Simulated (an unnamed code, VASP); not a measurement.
# One calculation of SrFeSi2O6, two programs

The input POSCAR:

```
SrFeSi2O6
1.0
    2.4678988900      4.2745245500      0.0000000000
   -2.4678988900      4.2745245500      0.0000000000
   -2.4678988900      1.4248378900      5.5834449000
Sr O Si Fe
1 6 2 1
Direct
    0.0000000000      0.0000000000      0.0000000000
    0.4600000000      0.2130000000      0.7380000000
    0.3270000000      0.7220000000      0.7380000000
    0.9510000000      0.5890000000      0.7380000000
    0.5400000000      0.7870000000      0.2620000000
    0.6730000000      0.2780000000      0.2620000000
    0.0490000000      0.4110000000      0.2620000000
    0.2620000000      0.4760000000      0.7860000000
    0.7380000000      0.5240000000      0.2140000000
    0.5000000000      0.0000000000      0.5000000000
```

File INCAR.step1:

```
  ALGO = Normal
  EDIFF = 1E-4
  ENCUT = 520
  GGA = PE
  ISMEAR = -5
  LASPH = T
  LCHARG = F
  LREAL = F
  LWAVE = T
  NBANDS = 42
  NELM = 100
  PREC = Accurate
  SIGMA = 0.1
```

INCAR.step2

```
  ALGO = Normal
  EDIFF = 1E-6
  ENCUT = 520
  ISIF = 2
  ISMEAR = -5
  ISTART = 1
  LASPH = T
  LCHARG = T
  LELF = T
  LMIXTAU = T
  LREAL = F
  LVHAR = T
  LWAVE = F
  METAGGA = R2SCAN
  NBANDS = 42
  NELM = 100
  PREC = Accurate
  SIGMA = 0.1
```

The input KPOINTS:

```
k-points
0
Gamma
  5 5 5
```

Input for the unnamed code:

```yaml
crystal:
  lattice:
    - [2.46789889, 4.27452455, 0.0]
    - [-2.46789889, 4.27452455, 0.0]
    - [-2.46789889, 1.42483789, 5.5834449]
  atoms:
    - { symbol: Sr, position: [0.0, 0.0, 0.0] }
    - { symbol: O, position: [0.46, 0.213, 0.738] }
    - { symbol: O, position: [0.327, 0.722, 0.738] }
    - { symbol: O, position: [0.951, 0.589, 0.738] }
    - { symbol: O, position: [0.54, 0.787, 0.262] }
    - { symbol: O, position: [0.673, 0.278, 0.262] }
    - { symbol: O, position: [0.049, 0.411, 0.262] }
    - { symbol: Si, position: [0.262, 0.476, 0.786] }
    - { symbol: Si, position: [0.738, 0.524, 0.214] }
    - { symbol: Fe, position: [0.5, 0.0, 0.5] }
  symmetry: { tolerance: 0.0003 }
kpoints:
  mp_grid: { grid: [5, 5, 5], shift: [0, 0, 0] }
magnetization:
  spin_polarized: false
scf:
  occupations: { method: tetrahedron_uncorrected }
hamiltonian:
  pseudopotentials: { kind: paw }
  xc: r2scan
basis:
  ecutwfc: 500
output:
  forces: true
  stress: true
  eigenvalues: true
```

Alike in both runs: task single point; functional r2SCAN; k mesh 5 × 5 × 5; no spin polarisation.

|  | VASP | unnamed code |
| --- | --- | --- |
| version | VASP 6.6.1 | unnamed code |
| potentials or method | VASP PAW PBE potentials, release 64 (Sr_sv, O, Si, Fe), cutoff 520 eV | PAW plane waves |
| occupations | tetrahedron | tetrahedron-uncorrected |
| valence electrons in the cell | 62 | 70 |

|  | VASP | unnamed code | unnamed code less VASP |
| --- | --- | --- | --- |
| gap on the k mesh at the Fermi level (eV) | 1.67 | 1.69 | +0.024 |
| rms of the force components (eV/Å) | 9.950 | 10.368 | +0.4189 |

VASP's potentials were made for PBE, not for r2SCAN. Atom by atom the forces differ by 0.433 eV/Å (rms over components). VASP's potentials hold 62 valence electrons a cell and the unnamed code's 70, so a difference there can come from the potentials and not from the codes. The unnamed code's warnings: band table not solved further, structure snapped to symmetry.
